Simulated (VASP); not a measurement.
A run of VASP 6.6.1 is set up as follows.

File POSCAR:

```
Mg16O16F
1.0
   -4.2543812300      4.2543812300      4.2543812300
    4.2543812300     -4.2543812300      4.2543812300
    4.2543812300      4.2543812300     -4.2543812300
Mg O F
16 16 1
Direct
    0.0083307400      0.0085464000      0.0079431000
    0.0015517000      0.2548243800      0.7494152400
    0.0031639100      0.4984795300      0.4977971400
    0.0015915500      0.7501314600      0.2542319800
    0.2547086900      0.0017375300      0.7494548700
    0.2451632900      0.2453243800      0.4962489900
    0.2451278400      0.4968868800      0.2445766800
    0.2547224400      0.7500940500      0.0010870200
    0.4983016800      0.0032398500      0.4978138600
    0.4967305300      0.2452643800      0.2445653900
    0.4983116800      0.4984860600      0.0024594300
    0.4914729100      0.7502185300      0.7494779700
    0.7499317900      0.0017512000      0.2542326300
    0.7499462100      0.2549128800      0.0010995100
    0.7500064400      0.4914732700      0.7493891400
    0.7498417600      0.7499800400      0.4906713000
    0.0039011800      0.0040275400      0.5078170100
   -0.0084927600      0.2456578300      0.2449896500
    0.0039271700      0.5084941200      0.0033795000
    0.0493446900      0.7500529700      0.7494436800
    0.2454966000     -0.0083705400      0.2449540500
    0.2454543100      0.2455969500     -0.0090718500
    0.2544675700      0.4961145600      0.7494227600
    0.2544328000      0.7500959300      0.4954257400
    0.5083985400      0.0041098200      0.0034178100
    0.4960065600      0.2545653300      0.7494161000
    0.4505413800      0.4506694500      0.4499515600
    0.4960172700      0.7501014100      0.2538436300
    0.7499301600      0.0493668100      0.7495129300
    0.7499712300      0.2545294100      0.4954689000
    0.7499630600      0.4961518400      0.2538378600
    0.7500387800      0.7502229500      0.0486682200
    0.7498961800      0.7498964500      0.7491561200
```

The input INCAR.step1:

```
SYSTEM = Mg16O16F
ALGO     = Normal         ! electronic algorithm
EDIFF    = 1E-5           ! SCF threshold, eV
ENCUT    = 520            ! plane-wave cutoff, eV
GGA      = PE             ! functional
GGA_COMPAT= .False.      
ISIF     = 2              ! what is computed and relaxed
ISMEAR   = -1             ! smearing method
ISYM     = -1           
LASPH    = .True.         ! aspherical terms in the spheres
LCHARG   = .False.        ! write CHGCAR
LREAL    = Auto         
LWAVE    = .True.         ! write WAVECAR
NBANDS   = 90             ! bands
NELECT   = 136.0        
NELM     = 120            ! most SCF steps
PREC     = Accurate       ! precision mode
SIGMA    = 0.01           ! smearing width, eV
```

File INCAR.step2:

```
SYSTEM = Mg16O16F
ALGO     = Normal         ! electronic algorithm
EDIFF    = 1E-6           ! SCF threshold, eV
ENCUT    = 520            ! plane-wave cutoff, eV
GGA      = PE             ! functional
GGA_COMPAT= .False.      
HFSCREEN = 0.2079         ! screening, 1/A
ISIF     = 2              ! what is computed and relaxed
ISMEAR   = -1             ! smearing method
ISTART   = 1            
ISYM     = -1           
LASPH    = .True.         ! aspherical terms in the spheres
LCHARG   = .False.        ! write CHGCAR
LHFCALC  = .True.         ! exact exchange
LREAL    = Auto         
LWAVE    = .False.        ! write WAVECAR
NBANDS   = 90             ! bands
NELECT   = 136.0        
NELM     = 120            ! most SCF steps
PREC     = Accurate       ! precision mode
PRECFOCK = Fast         
SIGMA    = 0.01           ! smearing width, eV
```

The input KPOINTS:

```
explicit points
1
Reciprocal
  0.25000000   0.25000000   0.25000000 1
```

Potentials or basis: VASP PAW PBE potentials, release 64 (Mg, O, F).

Command:

```sh
$ cat potpaw_PBE.64/Mg/POTCAR potpaw_PBE.64/O/POTCAR potpaw_PBE.64/F/POTCAR > POTCAR
$ cp INCAR.step1 INCAR
$ mpirun -np 1 vasp_std > vasp.out
$ cp INCAR.step2 INCAR
$ mpirun -np 1 vasp_std > vasp.out
```

(1) Estimate the largest force.

Results:

(1) 0.069 eV/Å.

Caveat: the cell carries a net charge on a neutralising background, which shifts energy and pressure; the PAW data sets were made with another functional, which shifts forces and pressure a little.

Timing: the HSE06 single point behind this (33 atoms in its input) took 7.3 min (wall time) on one MPI rank of Intel Xeon Platinum 8375C (Ice Lake). The host was shared, so the time is rough.
